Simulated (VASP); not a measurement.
The system is S.

```
CELL_PARAMETERS angstrom
0.00000 3.01348 3.17647
1.38340 0.00000 3.17647
1.38340 3.01348 0.00000
ATOMIC_POSITIONS crystal
S 0.50000 0.50000 0.50000
```

The cell was generated, and may not be a known phase.

- Program: VASP 6.6.1
- Task: relaxation of cell and atoms
- Functional: PBE
- Potentials or basis: VASP PAW PBE potentials, release 64 (S)
- Cutoff: 600 eV
- k mesh: 8 × 8 × 8
- Occupations: gaussian, width 0.1 eV
- Spin: no spin polarisation

At the start: pressure -11.8 GPa; volume 26.48 Å³/atom.

Q: Where does the relaxation end?

A: Over 24 steps the energy falls by 680.0 meV/atom and the volume is 25.27 Å³/atom (-4.6 %); space group Fmmm (No. 69, to 0.1 Å) before and after.

Step by step:
```
step  energy change (eV)  largest force (eV/Å)  pressure (GPa)  volume (Å³)
   1              0.0000                0.0000          -11.81        26.48
   2             -0.4758                0.0000           -1.53        19.60
   3             -0.4764                0.0000           -0.84        19.41
   4             -0.5591                0.0000            0.11        18.48
   5             -0.4617                0.0000           13.33        16.30
   6             -0.5896                0.0000            2.02        17.89
   7             -0.5888                0.0000            3.38        17.61
   8             -0.5910                0.0000            2.63        17.75
   9             -0.6114                0.0000            1.19        18.47
  10             -0.6367                0.0000           -1.30        20.66
  11             -0.6465                0.0000           -1.17        20.89
  12             -0.6673                0.0000           -0.34        21.57
  13             -0.6559                0.0000            2.91        22.85
  14             -0.6714                0.0000            0.67        22.08
  15             -0.6715                0.0000            0.59        22.04
  16             -0.6726                0.0000            0.57        22.24
  17             -0.6756                0.0000            0.55        22.86
  18             -0.6787                0.0000            0.60        24.09
  19             -0.6774                0.0000            0.70        26.53
  20             -0.6793                0.0000            0.66        24.94
  21             -0.6796                0.0000           -0.32        25.40
  22             -0.6799                0.0000            0.08        25.21
  23             -0.6800                0.0000           -0.04        25.31
  24             -0.6800                0.0000            0.00        25.27
```

Final structure:
```
CELL_PARAMETERS angstrom
0.00000 2.47687 4.48846
1.13660 0.00000 4.48846
1.13660 2.47687 0.00000
ATOMIC_POSITIONS crystal
S 0.50000 0.50000 0.50000
```

Caveat: a cell axis changed by over 15 % at a fixed basis, so the end point is rough.

Time and hardware: the PBE cell relaxation behind this took 5.1 min on one MPI rank of Intel Xeon 6975P-C. Launch command: `mpirun -np 1 vasp_std > vasp.out`. The host was shared with other jobs.
